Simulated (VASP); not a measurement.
# SiRu (Pm-3m) in VASP: settings compared

SiRu is run at these levels: PBEsol, PBEsol+U, PBE; tasks: single point.

All numbers are computed with VASP 6.6.1; they aren't measurements. Logs are shortened: lines on timing, memory, paths and dates and some standing lists are left out, and cuts for length are marked.

### Step 1. The cell of the first run

Symmetry: Pm-3m, No. 221, cubic system. The conventional cell has a = 2.916 Å, b = 2.916 Å, c = 2.916 Å, α = 90.00°, β = 90.00°, γ = 90.00°. Within 3.3 Å of Ru (site symmetry m-3m) lie 8 Si at 2.53 Å and 6 Ru at 2.92 Å. Within 3.3 Å of Si (site symmetry m-3m) lie 8 Ru at 2.53 Å and 6 Si at 2.92 Å.

### Step 2. Single point, PBEsol

INCAR

```
PREC     = Accurate       # precision mode
ENCUT    = 500            # plane-wave cutoff, eV
EDIFF    = 1E-6           # SCF threshold, eV
ISMEAR   = -1             # smearing method
SIGMA    = 0.05           # smearing width, eV
LREAL    = False          # projectors in reciprocal space
LASPH    = True           # aspherical terms in the spheres
NELM     = 120            # most SCF steps
ALGO     = Normal         # electronic algorithm
ISIF     = 2              # what is computed and relaxed
LWAVE    = False          # write WAVECAR
LCHARG   = False          # write CHGCAR
GGA      = PS             # functional
NBANDS   = 16             # bands
GGA_COMPAT= False
```

KPOINTS

```
regular mesh
0
Gamma
  6 6 6
```

POSCAR

```
SiRu
1.0
    2.9161240700      0.0000000000      0.0000000000
    0.0000000000      2.9161240700      0.0000000000
    0.0000000000      0.0000000000      2.9161240700
Ru Si
1 1
Direct
    0.0000000000      0.0000000000      0.0000000000
    0.5000000000      0.5000000000      0.5000000000
```

Potentials or basis: VASP PAW PBE potentials, release 64 (Ru_pv, Si).

The run is started by

```bash
> cat potpaw_PBE.64/Ru_pv/POTCAR potpaw_PBE.64/Si/POTCAR > POTCAR
> mpirun -np 1 vasp_std > vasp.out
```

OUTCAR:

```text
PREC = Accurate
   ENCUT = 500
   EDIFF = 1E-6
   ISMEAR = -1
   LREAL = False
   LASPH = True
   NELM = 120
   ISIF = 2
   GGA = PS

 ion  position               nearest neighbor table
   1  0.000  0.000  0.000-   2 2.53   2 2.53   2 2.53   2 2.53   2 2.53   2 2.53   2 2.53   2 2.53

   2  0.500  0.500  0.500-   1 2.53   1 2.53   1 2.53   1 2.53   1 2.53   1 2.53   1 2.53   1 2.53

  LATTYP: Found a simple cubic cell.
 ALAT       =     2.9161240700

  Lattice vectors:

 A1 = (   2.9161240700,   0.0000000000,   0.0000000000)
 A2 = (   0.0000000000,   2.9161240700,   0.0000000000)
 A3 = (   0.0000000000,   0.0000000000,   2.9161240700)

Analysis of symmetry for initial positions (statically):
=====================================================================
 Subroutine PRICEL returns:
 Original cell was already a primitive cell.

 Routine SETGRP: Setting up the symmetry group for a
 simple cubic supercell.

 Subroutine GETGRP returns: Found 48 space group operations
 (whereof 48 operations were pure point group operations)
 out of a pool of 48 trial point group operations.

The static configuration has the point symmetry O_h .

Analysis of symmetry for dynamics (positions and initial velocities):
=====================================================================
 Subroutine PRICEL returns:
 Original cell was already a primitive cell.

 Routine SETGRP: Setting up the symmetry group for a
 simple cubic supercell.

 Subroutine GETGRP returns: Found 48 space group operations
 (whereof 48 operations were pure point group operations)
 out of a pool of 48 trial point group operations.

The dynamic configuration has the point symmetry O_h .

 Subroutine INISYM returns: Found 48 space group operations
 (whereof 48 operations are pure point group operations),
 and found     1 'primitive' translations

----------------------------------------------------------------------------------------

                                     Primitive cell

  volume of cell :      24.7981

  direct lattice vectors                    reciprocal lattice vectors
     2.916124070  0.000000000  0.000000000     0.342920938  0.000000000  0.000000000
     0.000000000  2.916124070  0.000000000     0.000000000  0.342920938  0.000000000
     0.000000000  0.000000000  2.916124070     0.000000000  0.000000000  0.342920938

  length of vectors
     2.916124070  2.916124070  2.916124070     0.342920938  0.342920938  0.342920938

  position of ions in fractional coordinates (direct lattice)
     0.000000000  0.000000000  0.000000000
     0.500000000  0.500000000  0.500000000

  ion indices of the primitive-cell ions
   primitive index   ion index
                 1           1
                 2           2

----------------------------------------------------------------------------------------

 KPOINTS: regular mesh

Automatic generation of k-mesh.
 Grid dimensions read from file:
 generate k-points for:    6    6    6

 Generating k-lattice:

  Cartesian coordinates                     Fractional coordinates (reciprocal lattice)
     0.057153490  0.000000000  0.000000000     0.166666667  0.000000000  0.000000000
     0.000000000  0.057153490  0.000000000     0.000000000  0.166666667  0.000000000
     0.000000000  0.000000000  0.057153490     0.000000000  0.000000000  0.166666667

  Length of vectors
     0.057153490  0.057153490  0.057153490

  Shift w.r.t. Gamma in fractional coordinates (k-lattice)
     0.000000000  0.000000000  0.000000000

 Subroutine IBZKPT returns following result:
 ===========================================

 Found     20 irreducible k-points:

 Following reciprocal coordinates:
            Coordinates               Weight
  0.000000  0.000000  0.000000      1.000000
  0.166667  0.000000  0.000000      6.000000
  0.333333  0.000000  0.000000      6.000000
  0.500000  0.000000  0.000000      3.000000
  0.166667  0.166667  0.000000     12.000000
  0.333333  0.166667  0.000000     24.000000
[... 12 lines left out ...]
  0.500000  0.500000  0.333333      6.000000
  0.500000  0.500000  0.500000      1.000000
   k-points           NKPTS =     20   k-points in BZ     NKDIM =     20   number of bands    NBANDS=     16
   number of dos      NEDOS =    301   number of ions     NIONS =      2
   total plane-waves  NPLWV =  13824
   dimension x,y,z NGX =    24 NGY =   24 NGZ =   24
   dimension x,y,z NGXF=    48 NGYF=   48 NGZF=   48
   ions per type =               1   1
   NGX,Y,Z   is equivalent  to a cutoff of  13.68, 13.68, 13.68 a.u.
   NGXF,Y,Z  is equivalent  to a cutoff of  27.36, 27.36, 27.36 a.u.
 SYSTEM =  unknown system
   PREC   = accura    normal or accurate (medium, high low for compatibility)
   ISTART =      0    job   : 0-new  1-cont  2-samecut
   ICHARG =      2    charge: 1-file 2-atom 10-const
   ISPIN  =      1    spin polarized calculation?
   LNONCOLLINEAR =      F non collinear calculations
   LSORBIT =      F    spin-orbit coupling
   LASPH  =      T    aspherical Exc in radial PAW
   ENCUT  =  500.0 eV  36.75 Ry    6.06 a.u.   5.32  5.32  5.32*2*pi/ulx,y,z
   NELM   =    120;   NELMIN=  2; NELMDL= -5     # of ELM steps
   EDIFF  = 0.1E-05   stopping-criterion for ELM
   LREAL  =      F    real-space projection
   EDIFFG = 0.1E-04   stopping-criterion for IOM
   NSW    =      0    number of steps for IOM
   IBRION =     -1    ionic relax: 0-MD 1-quasi-New 2-CG
   NFREE  =      0    steps in history (QN), initial steepest desc. (CG)
   ISIF   =      2    stress and relaxation
   ISYM   =      2    0-nonsym 1-usesym 2-fastsym
   POTIM  = 0.5000    time-step for ionic-motion
   TEBEG  =    0.0;   TEEND  =   0.0 temperature during run
   PSTRESS=    0.0 pullay stress
   NELECT =      18.0000    total number of electrons
   NUPDOWN=      -1.0000    fix difference up-down
   EMIN   =  10.00;   EMAX   =-10.00  energy-range for DOS
   EFERMI =   0.00;   METHOD = LEGACY
   ISMEAR =    -1;   SIGMA  =   0.05  broadening in eV -4-tet -1-fermi 0-gaus
   EFERMI_NEDOS =   21; number of points for ismear=-14 and -15
   IALGO  =     38    algorithm
   IMIX   =      4    mixing-type and parameters
     AMIX     =   0.40;   BMIX     =  1.00
     AMIX_MAG =   1.60;   BMIX_MAG =  1.00
  volume/ion in A,a.u.               =      12.40        83.67
  Fermi-wavevector in a.u.,A,eV,Ry     =   1.471272  2.780301 29.451737  2.164642
  Thomas-Fermi vector in A             =   2.586428
   LORBIT       =      0    0 simple, 1 ext, 2 COOP (PROOUT), +10 PAW based schemes
   GGA     = PS    functional components
   LHFCALC =     F    Hartree Fock is set to
   AEXX    =    0.0000 exact exchange contribution
   IVDW    =     0    specifies the selected vdW correction
   LEPSILON=     F    determine dielectric tensor
   LRPA    =     F    only Hartree local field effects (RPA)
 non-spin polarized calculation
  energy-cutoff  :      500.00
  volume of cell :       24.80
 maximum number of plane-waves:       645
 NGX is ok and might be reduce to    24
   NGX = 11   NGY = 11   NGZ = 11

 number of electron      18.0000002 magnetization

 Free energy of the ion-electron system (eV)
  ---------------------------------------------------
  ext. energy  EPLUGINS =         0.00000000
  ---------------------------------------------------
  free energy    TOTEN  =       -17.36068355 eV

  energy without entropy =      -17.35567264  energy(sigma->0) =      -17.35817809

 E-fermi :  13.8075     XC(G=0): -13.3544

 val. band max:       13.7831262047   @ k =   0.5000   0.3333   0.3333
 cond. band min:      13.9706077653   @ k =   0.5000   0.5000   0.0000
 fundamental gap:      0.1874815606
 Fermi energy:        13.8074570924

 k-point     1 :       0.0000    0.0000    0.0000
  band No.  band energies     occupation
      1     -29.5191      2.00000
      2     -29.5191      2.00000
      3     -29.5191      2.00000
      4       0.1322      2.00000
      5       8.1371      2.00000
      6       8.1371      2.00000
[... 8 lines left out ...]
     15      24.1431      0.00000
     16      24.8728      0.00000

 k-point     2 :       0.1667    0.0000    0.0000
  band No.  band energies     occupation
      1     -29.5909      2.00000
      2     -29.5127      2.00000
      3     -29.5127      2.00000
      4       0.6705      2.00000
      5       8.0963      2.00000
      6       8.3507      2.00000
[... 8 lines left out ...]
     15      24.1600      0.00000
     16      26.9126      0.00000

 k-point     3 :       0.3333    0.0000    0.0000
  band No.  band energies     occupation
      1     -29.7324      2.00000
      2     -29.5000      2.00000
      3     -29.5000      2.00000
      4       2.1681      2.00000
      5       6.9034      2.00000
      6       8.8355      2.00000
[... 8 lines left out ...]
     15      24.1674      0.00000
     16      25.7540      0.00000

 k-point     4 :       0.5000    0.0000    0.0000
  band No.  band energies     occupation
      1     -29.8021      2.00000
      2     -29.4937      2.00000
      3     -29.4937      2.00000
      4       3.9309      2.00000
      5       4.9846      2.00000
      6       9.1165      2.00000
[... 8 lines left out ...]
     15      22.7518      0.00000
     16      23.8850      0.00000
[... 248 lines left out ...]
 k-point    18 :       0.5000    0.3333    0.3333
  band No.  band energies     occupation
      1     -29.7464      2.00000
      2     -29.6748      2.00000
      3     -29.6707      2.00000
      4       4.9475      2.00000
      5       6.8970      2.00000
      6       6.8998      2.00000
[... 8 lines left out ...]
     15      22.6313      0.00000
     16      24.1578      0.00000

 k-point    19 :       0.5000    0.5000    0.3333
  band No.  band energies     occupation
      1     -29.7376      2.00000
      2     -29.7376      2.00000
      3     -29.6647      2.00000
      4       5.3289      2.00000
      5       6.6505      2.00000
      6       6.6505      2.00000
[... 8 lines left out ...]
     15      21.5081      0.00000
     16      24.1535      0.00000

 k-point    20 :       0.5000    0.5000    0.5000
  band No.  band energies     occupation
      1     -29.7290      2.00000
      2     -29.7290      2.00000
      3     -29.7290      2.00000
      4       6.2091      2.00000
      5       6.2091      2.00000
      6       6.2091      2.00000
[... 8 lines left out ...]
     15      19.8130      0.00000
     16      24.1373      0.00000

------------------------ aborting loop because EDIFF is reached ----------------------------------------

  FORCE on cell =-STRESS in cart. coord.  units (eV):
  Direction    XX          YY          ZZ          XY          YZ          ZX
  --------------------------------------------------------------------------------------
  -------------------------------------------------------------------------------------
  Total       -0.1475585     -0.1475585     -0.1475585      0.0000000     -0.0000000      0.0000000
  in kB       -9.5336009     -9.5336009     -9.5336009      0.0000000     -0.0000000      0.0000000
  external PRESSURE =      -9.5336009 kB  Pullay stress =       0.0000000 kB

 VOLUME and BASIS-vectors are now :
 -----------------------------------------------------------------------------
  energy-cutoff  :      500.00
  volume of cell :       24.80
      direct lattice vectors                 reciprocal lattice vectors
     2.916124070  0.000000000  0.000000000     0.342920938  0.000000000  0.000000000
     0.000000000  2.916124070  0.000000000     0.000000000  0.342920938  0.000000000
     0.000000000  0.000000000  2.916124070     0.000000000  0.000000000  0.342920938

 POSITION                                       TOTAL-FORCE (eV/Angst)
 -----------------------------------------------------------------------------------
      0.00000      0.00000      0.00000         0.000000      0.000000      0.000000
      1.45806      1.45806      1.45806         0.000000      0.000000      0.000000
 -----------------------------------------------------------------------------------
    total drift:                               -0.000000      0.000000      0.000000

  FREE ENERGIE OF THE ION-ELECTRON SYSTEM (eV)
  ---------------------------------------------------
  free  energy   TOTEN  =       -17.3606835488 eV

  energy  without entropy=      -17.3556726362  energy(sigma->0) =      -17.35817809
```

Run time: 3.6 s. Hardware: 1 thread of Intel Xeon Platinum 8559C (Emerald Rapids), shared host; peak memory 0.14 GiB.

What came out:

| Item | Value |
| --- | --- |
| Free energy | -17.3607 eV |
| Pressure | -1.0 GPa |
| Band gap on the k mesh | zero (band 9 reaches 14.08 eV, above the bottom of band 10 at 13.78 eV) |

Caveat: the PAW data sets were made with another functional, which shifts forces and pressure a little.

[end of part 1 of 2]
